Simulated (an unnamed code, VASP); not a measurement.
**One calculation of InGaAs2, two programs**

```
Ga In As
1.0
     4.14421    0.00000    0.00000
     0.00000    4.14421    0.00000
     0.00000    0.00000    5.90295
Ga In As
1 1 2
Direct
  0.00000 0.00000 0.00000
  0.50000 0.50000 0.50000
  0.00000 0.50000 0.23026
  0.50000 0.00000 0.76974
```

Alike in both runs: functional PBEsol; k mesh 8 × 8 × 6; occupations gaussian, width 0.1 eV; no spin polarisation.

The unnamed code relaxed the structure, and its values are those at the end. VASP's run is a single point on that final structure, the one shown.

|  | VASP | unnamed code |
| --- | --- | --- |
| version | VASP 6.6.1 | unnamed code |
| potentials or method | VASP PAW PBE potentials, release 64 (Ga_d, In_d, As) | scalar-relativistic, plane waves, PAW |
| plane-wave cutoff (eV) | 520 | 420 |
| valence electrons in the cell | 36 | 56 |

```csv
,VASP,unnamed code,unnamed code less VASP
gap on the k mesh at the Fermi level (eV),none,none,-
pressure (GPa),0.1,0.0,-0.12
```

VASP's potentials were made for PBE, not for PBEsol. A gap of «none» marks a metal or a gap that the smearing closes. With one functional, cell and mesh, what is left measures potentials, basis and numerics. VASP's potentials hold 36 valence electrons a cell and the unnamed code's 56, so a difference there can come from the potentials and not from the codes.

How long it took:

- unnamed code: 69 s of wall time on 2 threads of an Arm Neoverse V1, started by `dft run input.yaml --threads 2 --pin off --max-ram 5120MiB --backend cpu --events-out ev --progress --plain --runs-dir out`.

Each run was timed once on a host shared with other jobs, which can slow it. The unnamed code's time covers its whole relaxation, of 6 steps. The unnamed code was a development build. These times show the scale of the cost.
